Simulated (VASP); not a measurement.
## SiW3: single point with PBE

SiW3:

```
CELL_PARAMETERS angstrom
-2.60377 2.55169 2.55169
2.60377 -2.65584 2.65584
2.60377 2.65584 -2.65584
ATOMIC_POSITIONS crystal
Si 0.00000 0.00000 0.00000
W 0.50000 0.50000 0.00000
W 0.50000 0.00000 0.50000
W 0.00000 0.50000 0.50000
```

This cell differs from its parent crystal: strain -0.0400 x Voigt [0, 0, 0, 1, 0, 0].

```
Program                : VASP 6.6.1
Task                   : single point
Functional             : PBE
Potentials or basis    : VASP PAW PBE potentials, release 64 (Si, W_sv)
Cutoff                 : 520 eV
k mesh                 : 14 × 14 × 14
Occupations            : gaussian, width 0.15 eV
Spin                   : no spin polarisation
Dipole correction      : no
Further INCAR settings : ALGO = Fast; EDIFF = 1e-06; NBANDS = 31
```

| Property | Result |
| --- | --- |
| Pressure | 0.3 GPa |
| Band gap on the k mesh | zero (bands 23 and 24 overlap by 1.71 eV) |

Stress tensor (GPa, compression positive):
```
 0.30  0.00  0.00
 0.00  0.26 -3.66
 0.00 -3.66  0.26
```

Levels at points of the mesh, in eV from the Fermi level:
```
           k point  band 19  band 20  band 21  band 22  band 23  band 24  band 25  band 26  band 27  band 28
(0.00, 0.00, 0.00)    -3.78    -0.45    -0.34    -0.23     0.40     0.41     1.88     1.98     2.00     3.74
(0.50, 0.00, 0.00)    -1.76    -1.74    -1.19    -0.43    -0.36    -0.29    -0.12     1.06     1.53     1.88
(0.00, 0.50, 0.00)    -1.83    -1.68    -1.05    -0.48    -0.43    -0.38    -0.16     0.76     1.72     1.90
(0.00, 0.50, 0.50)    -1.91    -1.64    -0.93    -0.63    -0.45    -0.34    -0.27     0.51     1.78     1.93
(0.50, 0.50, 0.50)    -2.84    -2.77    -2.75    -2.71    -0.01     0.00     1.10     1.18     1.22     3.54
```

It took 7.1 min on 1 thread of Intel(R) Xeon(R) 6975P-C (Granite Rapids), on a shared host, peak memory 0.77 GiB.

Caveat: the cell differs from its parent crystal (strain -0.0400 x Voigt [0, 0, 0, 1, 0, 0]); spin-orbit coupling is left out, which moves the levels of the heavy elements.
